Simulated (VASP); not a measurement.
# Be2SeO4 (I-4) in VASP: single point with PBE

Aim: the single point of Be2SeO4 with PBE.

All numbers are computed with VASP 6.6.1; they aren't measurements. Logs are shortened: lines on timing, memory, paths and dates and some standing lists are left out, and cuts for length are marked.

## 1. The cell of the first run

It takes space group I-4 (No. 82, tetragonal). Conventional cell: a = 4.337 Å, b = 4.337 Å, c = 7.694 Å, α = 90.00°, β = 90.00°, γ = 90.00°. Be (site symmetry -4) has 4 O at 1.64 Å within 2.2 Å. Within 2.2 Å of Be (site symmetry -4) lie 4 O at 1.67 Å. Se (site symmetry -4) has 4 O at 1.97 Å within 2.6 Å. O (site symmetry 1) has 2 Be at 1.64 to 1.67 Å and 1 Se at 1.97 Å within 2.2 Å.

The cell was generated, and may not be a known phase.

## 2. Single point, PBE

The input, INCAR:

```
SYSTEM = Be2SeO4
ALGO = Normal
EDIFF = 1E-6
ENCUT = 600
GGA = PE
GGA_COMPAT = .FALSE.
ISIF = 2
ISMEAR = 0
LASPH = .TRUE.
LCHARG = .FALSE.
LREAL = .FALSE.
LWAVE = .FALSE.
NBANDS = 26
NELM = 120
PREC = Accurate
SIGMA = 0.1
```

The input, KPOINTS:

```
k-points
0
G
  6 6 6
  0 0 0
```

The input, POSCAR:

```
Be2SeO4
1.0
   -2.1683829979      2.1683829979      3.8468398654
    2.1683829979     -2.1683829979      3.8468398654
    2.1683829979      2.1683829979     -3.8468398654
Be Se O
2 1 4
Direct
    0.7500000000      0.2500000000      0.5000000000
    0.5000000000      0.5000000000      0.0000000000
    0.0000000000      0.0000000000      0.0000000000
    0.4384765658      0.3647269254      0.5574941915
    0.6352730746      0.1927672661      0.0737496404
    0.8072327339      0.8809823743      0.4425058085
    0.1190176257      0.5615234342      0.9262503596
```

Potentials or basis: VASP PAW PBE potentials, release 64 (Be, Se, O).

On the command line:

```console
$ cat potpaw_PBE.64/Be/POTCAR potpaw_PBE.64/Se/POTCAR potpaw_PBE.64/O/POTCAR > POTCAR
$ mpirun -np 1 vasp_std > vasp.out
```

OUTCAR:

```text
SYSTEM = Be2SeO4
   EDIFF = 1E-6
   ENCUT = 600
   GGA = PE
   ISIF = 2
   ISMEAR = 0
   LASPH = .TRUE.
   LREAL = .FALSE.
   NELM = 120
   PREC = Accurate

 ion  position               nearest neighbor table
   1  0.750  0.250  0.500-   4 1.64   5 1.64   7 1.64   6 1.64
   2  0.500  0.500  0.000-   7 1.67   6 1.67   4 1.67   5 1.67
   3  0.000  0.000  0.000-   6 1.97   4 1.97   5 1.97   7 1.97
   4  0.438  0.365  0.557-   1 1.64   2 1.67   3 1.97
   5  0.635  0.193  0.074-   1 1.64   2 1.67   3 1.97
   6  0.807  0.881  0.443-   1 1.64   2 1.67   3 1.97
   7  0.119  0.562  0.926-   1 1.64   2 1.67   3 1.97

  LATTYP: Found a body centered tetragonal cell.
 ALAT       =     4.3367659958
 C/A-ratio  =     1.7740592271

  Lattice vectors:

 A1 = (  -2.1683829979,   2.1683829979,   3.8468398654)
 A2 = (   2.1683829979,  -2.1683829979,   3.8468398654)
 A3 = (   2.1683829979,   2.1683829979,  -3.8468398654)

Analysis of symmetry for initial positions (statically):
=====================================================================
 Subroutine PRICEL returns:
 Original cell was already a primitive cell.

 Routine SETGRP: Setting up the symmetry group for a
 body centered tetragonal supercell.

 Subroutine GETGRP returns: Found  4 space group operations
 (whereof  4 operations were pure point group operations)
 out of a pool of 16 trial point group operations.

The static configuration has the point symmetry S_4 .

Analysis of symmetry for dynamics (positions and initial velocities):
=====================================================================
 Subroutine PRICEL returns:
 Original cell was already a primitive cell.

 Routine SETGRP: Setting up the symmetry group for a
 body centered tetragonal supercell.

 Subroutine GETGRP returns: Found  4 space group operations
 (whereof  4 operations were pure point group operations)
 out of a pool of 16 trial point group operations.

The dynamic configuration has the point symmetry S_4 .

 Subroutine INISYM returns: Found  4 space group operations
 (whereof  4 operations are pure point group operations),
 and found     1 'primitive' translations

----------------------------------------------------------------------------------------

                                     Primitive cell

  volume of cell :      72.3496

  direct lattice vectors                    reciprocal lattice vectors
    -2.168382998  2.168382998  3.846839865     0.000000000  0.230586571  0.129976817
     2.168382998 -2.168382998  3.846839865     0.230586571  0.000000000  0.129976817
     2.168382998  2.168382998 -3.846839865     0.230586571  0.230586571  0.000000000

  length of vectors
     4.919547398  4.919547398  4.919547398     0.264696316  0.264696316  0.326098656

  position of ions in fractional coordinates (direct lattice)
     0.750000000  0.250000000  0.500000000
     0.500000000  0.500000000  0.000000000
     0.000000000  0.000000000  0.000000000
     0.438476566  0.364726925  0.557494191
     0.635273075  0.192767266  0.073749640
     0.807232734  0.880982374  0.442505809
     0.119017626  0.561523434  0.926250360

  ion indices of the primitive-cell ions
   primitive index   ion index
                 1           1
                 2           2
                 3           3
                 4           4
                 5           5
                 6           6
                 7           7

----------------------------------------------------------------------------------------

 KPOINTS: k-points

Automatic generation of k-mesh.
 Grid dimensions read from file:
 generate k-points for:    6    6    6

 Generating k-lattice:

  Cartesian coordinates                     Fractional coordinates (reciprocal lattice)
     0.000000000  0.038431095  0.021662803     0.166666667 -0.000000000  0.000000000
     0.038431095  0.000000000  0.021662803    -0.000000000  0.166666667  0.000000000
     0.038431095  0.038431095  0.000000000     0.000000000  0.000000000  0.166666667

  Length of vectors
     0.044116053  0.044116053  0.054349776

  Shift w.r.t. Gamma in fractional coordinates (k-lattice)
     0.000000000  0.000000000  0.000000000

 Subroutine IBZKPT returns following result:
 ===========================================

 Found     36 irreducible k-points:

 Following reciprocal coordinates:
            Coordinates               Weight
  0.000000  0.000000  0.000000      1.000000
  0.166667  0.000000  0.000000      8.000000
  0.333333  0.000000 -0.000000      8.000000
  0.500000  0.000000  0.000000      4.000000
  0.166667  0.166667 -0.000000      8.000000
  0.333333  0.166667 -0.000000      8.000000
[... 16 lines left out ...]
  0.333333 -0.333333  0.166667      4.000000
 -0.166667  0.333333  0.166667      8.000000
 [... further k-points ...]
   k-points           NKPTS =     36   k-points in BZ     NKDIM =     36   number of bands    NBANDS=     26
   number of dos      NEDOS =    301   number of ions     NIONS =      7
   total plane-waves  NPLWV =  64000
   dimension x,y,z NGX =    40 NGY =   40 NGZ =   40
   dimension x,y,z NGXF=    80 NGYF=   80 NGZF=   80
   ions per type =               2   1   4
   NGX,Y,Z   is equivalent  to a cutoff of  13.52, 13.52, 13.52 a.u.
   NGXF,Y,Z  is equivalent  to a cutoff of  27.03, 27.03, 27.03 a.u.
 SYSTEM =  Be2SeO4
   PREC   = accura    normal or accurate (medium, high low for compatibility)
   ISTART =      0    job   : 0-new  1-cont  2-samecut
   ICHARG =      2    charge: 1-file 2-atom 10-const
   ISPIN  =      1    spin polarized calculation?
   LNONCOLLINEAR =      F non collinear calculations
   LSORBIT =      F    spin-orbit coupling
   LASPH  =      T    aspherical Exc in radial PAW
   ENCUT  =  600.0 eV  44.10 Ry    6.64 a.u.   9.83  9.83  9.83*2*pi/ulx,y,z
   NELM   =    120;   NELMIN=  2; NELMDL= -5     # of ELM steps
   EDIFF  = 0.1E-05   stopping-criterion for ELM
   LREAL  =      F    real-space projection
[... 7 lines left out ...]
   TEBEG  =    0.0;   TEEND  =   0.0 temperature during run
   PSTRESS=    0.0 pullay stress
   NELECT =      34.0000    total number of electrons
   NUPDOWN=      -1.0000    fix difference up-down
   EMIN   =  10.00;   EMAX   =-10.00  energy-range for DOS
   EFERMI =   0.00;   METHOD = LEGACY
   ISMEAR =     0;   SIGMA  =   0.10  broadening in eV -4-tet -1-fermi 0-gaus
   EFERMI_NEDOS =   21; number of points for ismear=-14 and -15
   IALGO  =     38    algorithm
   IMIX   =      4    mixing-type and parameters
     AMIX     =   0.40;   BMIX     =  1.00
     AMIX_MAG =   1.60;   BMIX_MAG =  1.00
  volume/ion in A,a.u.               =      10.34        69.75
  Fermi-wavevector in a.u.,A,eV,Ry     =   1.272787  2.405219 22.041262  1.619987
  Thomas-Fermi vector in A             =   2.405646
   LORBIT       =      0    0 simple, 1 ext, 2 COOP (PROOUT), +10 PAW based schemes
   GGA     = PE    functional components
   LHFCALC =     F    Hartree Fock is set to
   AEXX    =    0.0000 exact exchange contribution
   IVDW    =     0    specifies the selected vdW correction
   LEPSILON=     F    determine dielectric tensor
   LRPA    =     F    only Hartree local field effects (RPA)
 non-spin polarized calculation
 Gauss-broadening in eV      SIGMA  =   0.10
  energy-cutoff  :      600.00
  volume of cell :       72.35
 maximum number of plane-waves:      2432
   NGX = 19   NGY = 19   NGZ = 19

 number of electron      33.9999998 magnetization

 Free energy of the ion-electron system (eV)
  ---------------------------------------------------
  ext. energy  EPLUGINS =         0.00000000
  ---------------------------------------------------
  free energy    TOTEN  =       -41.63100149 eV

  energy without entropy =      -41.63100144  energy(sigma->0) =      -41.63100147

 E-fermi :   3.7798     XC(G=0): -10.1897

 val. band max:        3.4416703894   @ k =  -0.1667   0.3333   0.1667
 cond. band min:       4.0848059186   @ k =   0.0000   0.0000   0.0000
 fundamental gap:      0.6431355291
 Fermi energy:         3.7797589562

 k-point     1 :       0.0000    0.0000    0.0000
  band No.  band energies     occupation
      1     -16.8804      2.00000
      2     -14.5029      2.00000
      3     -14.5029      2.00000
      4     -14.3659      2.00000
      5      -9.3070      2.00000
      6      -3.0909      2.00000
[... 18 lines left out ...]
     25      14.8568      0.00000
     26      15.3509      0.00000

 k-point     2 :       0.1667    0.0000    0.0000
  band No.  band energies     occupation
      1     -16.7548      2.00000
      2     -14.6535      2.00000
      3     -14.5298      2.00000
      4     -14.3914      2.00000
      5      -9.2865      2.00000
      6      -3.4543      2.00000
[... 18 lines left out ...]
     25      15.0212      0.00000
     26      15.3077      0.00000

 k-point     3 :       0.3333    0.0000   -0.0000
  band No.  band energies     occupation
      1     -16.4202      2.00000
      2     -15.0418      2.00000
      3     -14.5728      2.00000
      4     -14.4555      2.00000
      5      -9.2243      2.00000
      6      -3.6297      2.00000
[... 18 lines left out ...]
     25      14.7968      0.00000
     26      15.4409      0.00000

 k-point     4 :       0.5000    0.0000    0.0000
  band No.  band energies     occupation
      1     -16.1391      2.00000
      2     -15.3538      2.00000
      3     -14.5877      2.00000
      4     -14.4927      2.00000
      5      -9.1835      2.00000
      6      -3.5965      2.00000
[... 18 lines left out ...]
     25      14.3588      0.00000
     26      15.6530      0.00000

 k-point     5 :       0.1667    0.1667   -0.0000
  band No.  band energies     occupation
      1     -16.5866      2.00000
      2     -14.7279      2.00000
      3     -14.6505      2.00000
      4     -14.4560      2.00000
      5      -9.3084      2.00000
      6      -3.4084      2.00000
[... 18 lines left out ...]
     25      14.8503      0.00000
     26      15.1844      0.00000

 k-point     6 :       0.3333    0.1667   -0.0000
  band No.  band energies     occupation
      1     -16.2448      2.00000
      2     -15.0903      2.00000
      3     -14.6684      2.00000
      4     -14.5436      2.00000
      5      -9.2960      2.00000
      6      -3.5896      2.00000
[... 427 lines left out ...]
 k-point    21 :       0.3333    0.3333    0.1667
  band No.  band energies     occupation
      1     -15.7499      2.00000
      2     -15.1756      2.00000
      3     -14.8755      2.00000
      4     -14.7804      2.00000
      5      -9.5451      2.00000
      6      -3.7826      2.00000
[... 18 lines left out ...]
     25      14.2714      0.00000
     26      15.1262      0.00000

 k-point    22 :      -0.3333    0.3333    0.1667
  band No.  band energies     occupation
      1     -16.0822      2.00000
      2     -15.2312      2.00000
      3     -14.7881      2.00000
      4     -14.4739      2.00000
      5      -9.2828      2.00000
      6      -3.9027      2.00000
[... 18 lines left out ...]
     25      14.7855      0.00000
     26      14.9957      0.00000

 k-point    23 :       0.3333   -0.3333    0.1667
  band No.  band energies     occupation
      1     -16.0823      2.00000
      2     -15.2514      2.00000
      3     -14.7070      2.00000
      4     -14.5362      2.00000
      5      -9.2839      2.00000
      6      -3.3843      2.00000
[... 18 lines left out ...]
     25      15.0393      0.00000
     26      15.5804      0.00000

 k-point    24 :      -0.1667    0.3333    0.1667
  band No.  band energies     occupation
      1     -16.1536      2.00000
      2     -15.2994      2.00000
      3     -14.6850      2.00000
      4     -14.4369      2.00000
      5      -9.1829      2.00000
      6      -3.6779      2.00000
[... 18 lines left out ...]
     25      14.7951      0.00000
     26      15.3583      0.00000

 [... further k-points ...]

------------------------ aborting loop because EDIFF is reached ----------------------------------------

  FORCE on cell =-STRESS in cart. coord.  units (eV):
  Direction    XX          YY          ZZ          XY          YZ          ZX
  --------------------------------------------------------------------------------------
  -------------------------------------------------------------------------------------
  Total        0.0072252      0.0072252     -0.0231538      0.0000002      0.0000000      0.0000000
  in kB        0.1600024      0.1600024     -0.5127388      0.0000052      0.0000000      0.0000000
  external PRESSURE =      -0.0642447 kB  Pullay stress =       0.0000000 kB

 VOLUME and BASIS-vectors are now :
 -----------------------------------------------------------------------------
  energy-cutoff  :      600.00
  volume of cell :       72.35
      direct lattice vectors                 reciprocal lattice vectors
    -2.168382998  2.168382998  3.846839865     0.000000000  0.230586571  0.129976817
     2.168382998 -2.168382998  3.846839865     0.230586571  0.000000000  0.129976817
     2.168382998  2.168382998 -3.846839865     0.230586571  0.230586571  0.000000000

 POSITION                                       TOTAL-FORCE (eV/Angst)
 -----------------------------------------------------------------------------------
      0.00000      2.16838      1.92342        -0.000000      0.000000      0.000000
      0.00000      0.00000      3.84684        -0.000000      0.000000     -0.000000
      0.00000      0.00000      0.00000        -0.000000      0.000000      0.000000
      1.04894      1.36878      0.94520        -0.007393      0.007140      0.008758
     -0.79960      1.11944      2.90164         0.007140      0.007393     -0.008758
      1.11944      0.79960      4.79204         0.007393     -0.007140      0.008758
      2.96799      1.04894     -0.94520        -0.007140     -0.007393     -0.008758
 -----------------------------------------------------------------------------------
    total drift:                                0.000001      0.000001      0.000001

  FREE ENERGIE OF THE ION-ELECTRON SYSTEM (eV)
  ---------------------------------------------------
  free  energy   TOTEN  =       -41.6310014914 eV

  energy  without entropy=      -41.6310014414  energy(sigma->0) =      -41.63100147
```

Run time: 1.9 min. Hardware: 1 thread of Intel Xeon 8481C, shared host; peak memory 0.28 GiB.

What came out:

* Free energy: -41.6310 eV
* Pressure: 0.0 GPa
* Largest force: 0.014 eV/Å
* Band gap on the k mesh: 0.64 eV (least direct gap 1.60 eV)

Forces in eV/Å, atoms in the order of the input:
```
Be   0.000  0.000  0.000
Be   0.000  0.000  0.000
Se   0.000  0.000  0.000
O   -0.007  0.007  0.009
O    0.007  0.007 -0.009
O    0.007 -0.007  0.009
O   -0.007 -0.007 -0.009
```

A k mesh can miss the band edges.
